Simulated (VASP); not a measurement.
**CsNaP2: single point with PBE**

CsNaP2:

```
Cs Na P
1.0
     0.00055    3.98639   -0.00089
    -0.00594   -0.00206    7.17547
     8.09982    0.00041   -0.00654
Cs Na P
2 2 4
Direct
  0.99992 0.50009 0.99997
  0.00012 0.49993 0.50000
  0.99999 0.99985 0.49999
  0.99999 0.00015 0.00001
  0.50028 0.14444 0.25045
  0.49995 0.14449 0.74989
  0.50001 0.85549 0.24993
  0.49975 0.85556 0.74976
```

* Program: VASP 6.6.1
* Task: single point
* Functional: PBE
* Potentials or basis: VASP PAW PBE potentials, release 64 (Cs_sv, Na_pv, P)
* Cutoff: 520 eV
* k mesh: 6 × 4 × 4
* Occupations: gaussian, width 0.2 eV
* Spin: no spin polarisation
* Dipole correction: no
* Further INCAR settings: ALGO = Normal; EDIFF = 1e-06; NBANDS = 36

```
Pressure               : 0.0 GPa
Largest force          : 0.059 eV/Å
Band gap on the k mesh : zero (bands 26 and 27 overlap by 1.73 eV)
```

Forces in eV/Å, atoms in the order of the input:
```
Cs   0.000  0.000  0.000
Cs   0.000  0.000  0.000
Na   0.000  0.000  0.000
Na   0.000  0.000  0.000
P   -0.002 -0.001 -0.058
P    0.002  0.001 -0.057
P    0.000  0.000  0.059
P    0.000  0.001  0.057
```

Stress tensor (GPa, compression positive):
```
 0.04  0.00  0.01
 0.00  0.04  0.00
 0.01  0.00 -0.15
```

Levels at points of the mesh, in eV from the Fermi level:
```csv
k point,band 24,band 25,band 26,band 27,band 28,band 29
"(0.00, 0.00, 0.00)",-1.54,-0.62,0.90,1.05,1.47,1.54
"(0.50, 0.00, 0.00)",-1.64,-1.01,-0.98,-0.63,1.44,1.88
"(0.00, 0.50, 0.00)",-1.51,-1.35,0.70,1.16,1.29,1.33
"(0.50, 0.50, 0.00)",-1.61,-1.35,-0.43,-0.38,1.17,1.22
"(0.00, 0.00, 0.50)",-1.60,-0.01,-0.01,1.27,1.27,2.10
"(0.50, 0.00, 0.50)",-2.62,-0.80,-0.80,-0.03,-0.02,2.96
"(0.00, 0.50, 0.50)",-1.62,-0.38,-0.38,1.32,1.32,1.57
"(0.50, 0.50, 0.50)",-2.52,-0.91,-0.91,0.22,0.23,2.06
```

It took 4.6 min on 1 thread of Intel(R) Xeon(R) Platinum 8488C (Sapphire Rapids) (shared host), peak memory 0.52 GiB.

Caveat: spin-orbit coupling is left out, which moves the levels of the heavy elements.
